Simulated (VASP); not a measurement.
# AlH3 (P6_3/mmc) in VASP: single point with PBE

Aim: the single point of AlH3 with PBE.

All numbers are computed with VASP 6.6.1; they aren't measurements. Logs are shortened: lines on timing, memory, paths and dates and some standing lists are left out, and cuts for length are marked.

## 1. The cell of the first run

Symmetry: P6_3/mmc, No. 194, hexagonal system. Conventional cell: a = 4.630 Å, b = 4.630 Å, c = 4.476 Å, α = 90.00°, β = 90.00°, γ = 120.00°. Within 2.3 Å of Al (site symmetry -6m2) lie 6 H at 1.74 Å. H (site symmetry 2/m) has 2 Al at 1.74 Å and 6 H at 2.24 to 2.32 Å within 2.4 Å.

The cell was generated, and may not be a known phase.

## 2. Single point, PBE

INCAR reads:

```
PREC = Accurate ; ENCUT = 500
EDIFF = 1E-6 ; ISMEAR = 0
SIGMA = 0.1 ; LREAL = F
LASPH = T ; NELM = 120
ALGO = Normal ; ISIF = 2
LWAVE = F ; LCHARG = F
GGA = PE ; NBANDS = 16
GGA_COMPAT = F
```

KPOINTS reads:

```
regular mesh
0
Gamma
  6 6 4
```

POSCAR reads:

```
AlH3
1.0
    4.6300193689      0.0000000000      0.0000000000
   -2.3150096844      4.0097143934      0.0000000000
    0.0000000000      0.0000000000      4.4758076217
Al H
2 6
Direct
    0.6666666667      0.3333333333      0.2500000000
    0.3333333333      0.6666666667      0.7500000000
    0.5000000000      0.0000000000      0.0000000000
    0.5000000000      0.5000000000      0.0000000000
    0.0000000000      0.5000000000      0.0000000000
    0.5000000000      0.0000000000      0.5000000000
    0.5000000000      0.5000000000      0.5000000000
    0.0000000000      0.5000000000      0.5000000000
```

Potentials or basis: VASP PAW PBE potentials, release 64 (Al, H).

Run with:

```bash
cat potpaw_PBE.64/Al/POTCAR potpaw_PBE.64/H/POTCAR > POTCAR
mpirun -np 1 vasp_std > vasp.out
```

OUTCAR:

```text
PREC = Accurate
   ENCUT = 500
   EDIFF = 1E-6
   ISMEAR = 0
   LREAL = F
   LASPH = T
   NELM = 120
   ISIF = 2
   GGA = PE

 ion  position               nearest neighbor table
   1  0.667  0.333  0.250-   3 1.74   6 1.74   5 1.74   8 1.74   7 1.74   4 1.74
   2  0.333  0.667  0.750-   3 1.74   6 1.74   5 1.74   8 1.74   7 1.74   4 1.74
   3  0.500  0.000  0.000-   1 1.74   2 1.74
   4  0.500  0.500  0.000-   1 1.74   2 1.74
   5  0.000  0.500  0.000-   1 1.74   2 1.74
   6  0.500  0.000  0.500-   1 1.74   2 1.74
   7  0.500  0.500  0.500-   1 1.74   2 1.74
   8  0.000  0.500  0.500-   1 1.74   2 1.74

  LATTYP: Found a hexagonal cell.
 ALAT       =     4.6300193689
 C/A-ratio  =     0.9666930665

  Lattice vectors:

 A1 = (   4.6300193689,   0.0000000000,   0.0000000000)
 A2 = (  -2.3150096844,   4.0097143934,   0.0000000000)
 A3 = (   0.0000000000,   0.0000000000,   4.4758076217)

Analysis of symmetry for initial positions (statically):
=====================================================================
 Subroutine PRICEL returns:
 Original cell was already a primitive cell.

 Routine SETGRP: Setting up the symmetry group for a
 hexagonal supercell.

 Subroutine GETGRP returns: Found 24 space group operations
 (whereof 12 operations were pure point group operations)
 out of a pool of 24 trial point group operations.

The static configuration has the point symmetry D_3d.
 The point group associated with its full space group is D_6h.

Analysis of symmetry for dynamics (positions and initial velocities):
=====================================================================
 Subroutine PRICEL returns:
 Original cell was already a primitive cell.

 Routine SETGRP: Setting up the symmetry group for a
 hexagonal supercell.

 Subroutine GETGRP returns: Found 24 space group operations
 (whereof 12 operations were pure point group operations)
 out of a pool of 24 trial point group operations.

The dynamic configuration has the point symmetry D_3d.
 The point group associated with its full space group is D_6h.

 Subroutine INISYM returns: Found 24 space group operations
 (whereof 12 operations are pure point group operations),
 and found     1 'primitive' translations

----------------------------------------------------------------------------------------

                                     Primitive cell

  volume of cell :      83.0936

[... 97 lines left out ...]
   LREAL  =      F    real-space projection
[... 7 lines left out ...]
   TEBEG  =    0.0;   TEEND  =   0.0 temperature during run
   PSTRESS=    0.0 pullay stress
   NELECT =      12.0000    total number of electrons
   NUPDOWN=      -1.0000    fix difference up-down
   EMIN   =  10.00;   EMAX   =-10.00  energy-range for DOS
   EFERMI =   0.00;   METHOD = LEGACY
   ISMEAR =     0;   SIGMA  =   0.10  broadening in eV -4-tet -1-fermi 0-gaus
   EFERMI_NEDOS =   21; number of points for ismear=-14 and -15
   IALGO  =     38    algorithm
   IMIX   =      4    mixing-type and parameters
     AMIX     =   0.40;   BMIX     =  1.00
     AMIX_MAG =   1.60;   BMIX_MAG =  1.00
  volume/ion in A,a.u.               =      10.39        70.09
  Fermi-wavevector in a.u.,A,eV,Ry     =   0.858907  1.623098 10.037301  0.737721
  Thomas-Fermi vector in A             =   1.976182
   LORBIT       =      0    0 simple, 1 ext, 2 COOP (PROOUT), +10 PAW based schemes
   GGA     = PE    functional components
   LHFCALC =     F    Hartree Fock is set to
   AEXX    =    0.0000 exact exchange contribution
   IVDW    =     0    specifies the selected vdW correction
   LEPSILON=     F    determine dielectric tensor
   LRPA    =     F    only Hartree local field effects (RPA)
 non-spin polarized calculation
 Gauss-broadening in eV      SIGMA  =   0.10
  energy-cutoff  :      500.00
  volume of cell :       83.09
 maximum number of plane-waves:      2140
 NGX is ok and might be reduce to    36
   NGX = 17   NGY = 17   NGZ = 17

 number of electron      12.0000006 magnetization

 Free energy of the ion-electron system (eV)
  ---------------------------------------------------
  ext. energy  EPLUGINS =         0.00000000
  ---------------------------------------------------
  free energy    TOTEN  =       -26.28526203 eV

  energy without entropy =      -26.27955821  energy(sigma->0) =      -26.28241012

 E-fermi :   1.3802     XC(G=0):  -7.7222

 val. band max:        1.3060955531   @ k =   0.3333   0.0000   0.0000
 cond. band min:       1.3979507609   @ k =   0.1667   0.0000   0.0000
 fundamental gap:      0.0918552078
 Fermi energy:         1.3801732679

 k-point     1 :       0.0000    0.0000    0.0000
  band No.  band energies     occupation
      1      -8.1548      2.00000
      2      -3.3211      2.00000
      3      -2.5714      2.00000
      4      -2.5714      2.00000
      5       0.5084      2.00000
      6       1.4457      0.35445
[... 376 lines left out ...]
      3      -4.0198      2.00000
      4      -4.0198      2.00000
      5      -1.7430      2.00000
      6      -1.7430      2.00000
[... 8 lines left out ...]
     15      12.4738      0.00000
     16      12.4738      0.00000

------------------------ aborting loop because EDIFF is reached ----------------------------------------

  FORCE on cell =-STRESS in cart. coord.  units (eV):
  Direction    XX          YY          ZZ          XY          YZ          ZX
  --------------------------------------------------------------------------------------
  -------------------------------------------------------------------------------------
  Total       -0.0595075     -0.0595075     -0.0811412     -0.0000000      0.0000000     -0.0000000
  in kB       -1.1474002     -1.1474002     -1.5645311     -0.0000000      0.0000000     -0.0000000
  external PRESSURE =      -1.2864439 kB  Pullay stress =       0.0000000 kB

 VOLUME and BASIS-vectors are now :
 -----------------------------------------------------------------------------
  energy-cutoff  :      500.00
  volume of cell :       83.09
      direct lattice vectors                 reciprocal lattice vectors
     4.630019369  0.000000000  0.000000000     0.215981818  0.124697161  0.000000000
    -2.315009684  4.009714393  0.000000000     0.000000000  0.249394321  0.000000000
     0.000000000  0.000000000  4.475807622     0.000000000  0.000000000  0.223423365

 POSITION                                       TOTAL-FORCE (eV/Angst)
 -----------------------------------------------------------------------------------
      2.31501      1.33657      1.11895         0.000000      0.000000      0.000000
     -0.00000      2.67314      3.35686        -0.000000     -0.000000      0.000000
      2.31501      0.00000      0.00000         0.000000      0.000000      0.000000
      1.15750      2.00486      0.00000         0.000000      0.000000      0.000000
     -1.15750      2.00486      0.00000         0.000000      0.000000      0.000000
      2.31501      0.00000      2.23790         0.000000      0.000000      0.000000
      1.15750      2.00486      2.23790         0.000000      0.000000      0.000000
     -1.15750      2.00486      2.23790         0.000000      0.000000      0.000000
 -----------------------------------------------------------------------------------
    total drift:                                0.000000     -0.000000      0.000000

  FREE ENERGIE OF THE ION-ELECTRON SYSTEM (eV)
  ---------------------------------------------------
  free  energy   TOTEN  =       -26.2852620322 eV

  energy  without entropy=      -26.2795582080  energy(sigma->0) =      -26.28241012
```

Run time: 25 s. Hardware: 1 thread of Intel Xeon 8481C, shared host; peak memory 0.2 GiB.

Results:

- Free energy: -26.2853 eV
- Pressure: -0.1 GPa
- Band gap on the k mesh: zero (bands 6 and 7 overlap by 0.05 eV)

Levels at points of the mesh, in eV from the Fermi level:
```
           k point  band 3  band 4  band 5  band 6  band 7  band 8  band 9  band 10
(0.00, 0.00, 0.00)   -3.95   -3.95   -0.87    0.07    0.07    3.39    3.39     3.63
(0.50, 0.00, 0.00)   -4.27   -3.58   -2.33   -0.12    0.90    3.27    3.39     5.46
(0.00, 0.00, 0.50)   -2.49   -2.49   -2.49   -2.49    2.46    2.46    5.49     5.49
(0.50, 0.00, 0.50)   -5.12   -5.12   -2.78   -2.78    3.39    3.39    7.20     7.20
```

The gap in the log of VASP goes by the Fermi energy; the results here count the filled bands.